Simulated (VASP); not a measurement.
Here is a VASP 6.6.1 calculation.

INCAR

```
SYSTEM = La3Y2F
PREC = Accurate
ENCUT = 520
EDIFF = 1E-6
ISMEAR = 0
SIGMA = 0.1
LREAL = .False.
LASPH = .True.
NELM = 80
ALGO = Normal
ISIF = 2
LWAVE = .False.
LCHARG = .True.
GGA = PE
LELF = .True.
LVHAR = .True.
NBANDS = 40
```

KPOINTS

```
Automatic mesh
0
Gamma
  6 6 6
  0 0 0
```

POSCAR

```
La3Y2F
1.0
    6.5558528284      0.0000000000      0.0000000000
   -3.2779264142      5.6775350928      0.0000000000
    0.0000000000      0.0000000000      6.0411621840
La Y F
3 2 1
Direct
    0.0000000000      0.5000000000      0.0000000000
    0.5000000000      0.5000000000      0.0000000000
    0.5000000000      0.0000000000      0.0000000000
    0.6666666667      0.3333333333      0.5000000000
    0.3333333333      0.6666666667      0.5000000000
    0.0000000000      0.0000000000      0.5000000000
```

Potentials or basis: VASP PAW PBE potentials, release 64 (La, Y_sv, F).

Run with:

```sh
$ cat potpaw_PBE.64/La/POTCAR potpaw_PBE.64/Y_sv/POTCAR potpaw_PBE.64/F/POTCAR > POTCAR
$ mpirun -np 1 vasp_std > vasp.out
```

Question: Predict the pressure.

Answer: 0.0 GPa.

Question: Estimate the band gap on the k mesh.

Answer: Zero (bands 31 and 32 overlap by 0.42 eV).

Caveat: spin-orbit coupling is left out, which moves the levels of the heavy elements.

Run time: the PBE single point behind this (6 atoms in its input) needed 11 min of wall time on one MPI rank of Intel Xeon Platinum 8259CL (Skylake/Cascade Lake). The host was shared, so the time is rough.
